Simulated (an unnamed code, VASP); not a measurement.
Si in VASP and in the unnamed code

```
Si
1.0
     4.20177    0.00000    0.00000
    -2.10088    3.63885    0.00000
     0.00000    0.00000    2.70686
Si
2
Direct
  0.33333 0.66667 0.50000
  0.66667 0.33333 0.50000
```

Alike in both runs: task single point; functional HSE06; k mesh 4 × 4 × 5; occupations fermi-dirac, width 0.05 eV; no spin polarisation.

|  | VASP | unnamed code |
| --- | --- | --- |
| version | VASP 6.6.1 | unnamed code |
| potentials or method | VASP PAW PBE potentials, release 64 (Si) | unnamed-code PAW |
| plane-wave cutoff (eV) | 520 | 420 |
| valence electrons in the cell | 8 | 8 |

VASP gave:

| Quantity | Value |
| --- | --- |
| gap on the k mesh at the Fermi level (eV) | none |
| pressure (GPa) | -6.7 |
| traceless stress, the component that is largest in VASP (GPa) | -6.98 |

Problem. Estimate the unnamed code's values.

Solution. gap on the k mesh at the Fermi level (eV): none; pressure (GPa): -6.5; traceless stress, the component that is largest in VASP (GPa): -7.04.

A gap of «none» marks a metal or a gap that the smearing closes. The functional is the same, so the differences come from potentials, cutoffs and numerics.

The k mesh is coarse, so the values compare programs but aren't converged.

Run times:

|  | VASP | unnamed code |
| --- | --- | --- |
| wall time | not given | 5.6 s |
| run on | 1 core | 2 threads |
| processor | Intel Xeon Platinum 8259CL (Skylake/Cascade Lake) | Intel Xeon at 2.7 GHz |
| launch command | `mpirun -np 1 vasp_std > vasp.out` | `dft run input.yaml --threads 2 --pin off --max-ram 5632MiB --backend cpu --events-out ev --progress --plain --runs-dir out` |

Each run was timed once on a host shared with other jobs, which can slow it. A time includes anything else that the run computed. The unnamed code was a development build.
